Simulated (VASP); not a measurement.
Set up this calculation in VASP 6.6.1, as the native input.

```
Task                   : relaxation of cell and atoms
Functional             : r2SCAN
Potentials or basis    : VASP PAW PBE potentials, release 64 (Si, O)
Cutoff                 : 660 eV
k mesh                 : 6 × 6 × 8
Occupations            : gaussian, width 0.02 eV
Spin                   : no spin polarisation
Dipole correction      : no
Further INCAR settings : ALGO = Normal; EDIFF = 1e-07; IBRION = 2; EDIFFG = -0.002; NSW = 100; ISIF = 3
```

SiO2:

```
CELL_PARAMETERS angstrom
4.18650 0.00000 0.00000
0.00000 4.18650 0.00000
0.00000 0.00000 2.66840
ATOMIC_POSITIONS crystal
Si 0.00000 0.00000 0.00000
Si 0.50000 0.50000 0.50000
O 0.30590 0.30590 0.00000
O 0.19410 0.80590 0.50000
O 0.69410 0.69410 0.00000
O 0.80590 0.19410 0.50000
```

These files were run (other wordings do the same):

POSCAR

```
SiO2
1.0
    4.1865000000      0.0000000000      0.0000000000
    0.0000000000      4.1865000000      0.0000000000
    0.0000000000      0.0000000000      2.6684000000
Si O
2 4
Direct
    0.0000000000      0.0000000000      0.0000000000
    0.5000000000      0.5000000000      0.5000000000
    0.3059000000      0.3059000000      0.0000000000
    0.1941000000      0.8059000000      0.5000000000
    0.6941000000      0.6941000000      0.0000000000
    0.8059000000      0.1941000000      0.5000000000
```

INCAR.step1

```
ALGO     = Normal         # electronic algorithm
EDIFF    = 1E-5           # SCF threshold, eV
EDIFFG   = -0.005         # ionic threshold
ENCUT    = 660            # plane-wave cutoff, eV
GGA      = PE             # functional
GGA_COMPAT= False        
IBRION   = 2              # ionic algorithm
ISIF     = 3              # what is computed and relaxed
ISMEAR   = 0              # smearing method
LASPH    = True           # aspherical terms in the spheres
LCHARG   = False          # write CHGCAR
LREAL    = False          # projectors in reciprocal space
LWAVE    = True           # write WAVECAR
NELM     = 120            # most SCF steps
NELMIN   = 4            
NSW      = 100            # ionic steps
PREC     = Accurate       # precision mode
SIGMA    = 0.02           # smearing width, eV
```

INCAR.step2

```
ALGO     = Normal         # electronic algorithm
EDIFF    = 1E-7           # SCF threshold, eV
EDIFFG   = -0.002         # ionic threshold
ENCUT    = 660            # plane-wave cutoff, eV
GGA_COMPAT= False        
IBRION   = 2              # ionic algorithm
ISIF     = 3              # what is computed and relaxed
ISMEAR   = 0              # smearing method
ISTART   = 1            
LASPH    = True           # aspherical terms in the spheres
LCHARG   = False          # write CHGCAR
LMIXTAU  = True         
LREAL    = False          # projectors in reciprocal space
LWAVE    = False          # write WAVECAR
METAGGA  = R2SCAN         # meta-GGA
NELM     = 120            # most SCF steps
NELMIN   = 4            
NSW      = 100            # ionic steps
PREC     = Accurate       # precision mode
SIGMA    = 0.02           # smearing width, eV
```

KPOINTS

```
k-points
0
Gamma
  6 6 8
```

Potentials or basis: VASP PAW PBE potentials, release 64 (Si, O).

Run with:

```console
$ cat potpaw_PBE.64/Si/POTCAR potpaw_PBE.64/O/POTCAR > POTCAR
$ cp INCAR.step1 INCAR
$ mpirun -np 1 vasp_std > vasp.out
$ cp INCAR.step2 INCAR
$ mpirun -np 1 vasp_std > vasp.out
```

It gave:

- Relaxed volume: 7.78 Å³/atom
- Relaxed cell: a = 4.181 Å, b = 4.181 Å, c = 2.672 Å, α = 90.00°, β = 90.00°, γ = 90.00°
- Space group after relaxing (to 0.1 Å): P4_2/mnm (No. 136)
- Energy gained by relaxing: 0.1 meV/atom
- Ionic steps: 6
- Pressure after relaxing: 0.0 GPa
- Band gap on the k mesh: 6.51 eV

Caveat: the PAW data sets were made with another functional, which shifts forces and pressure a little.

Run time: 26 min on 1 thread of Oxide Virtual Turin-like Processor, on a shared host, peak memory 0.18 GiB.
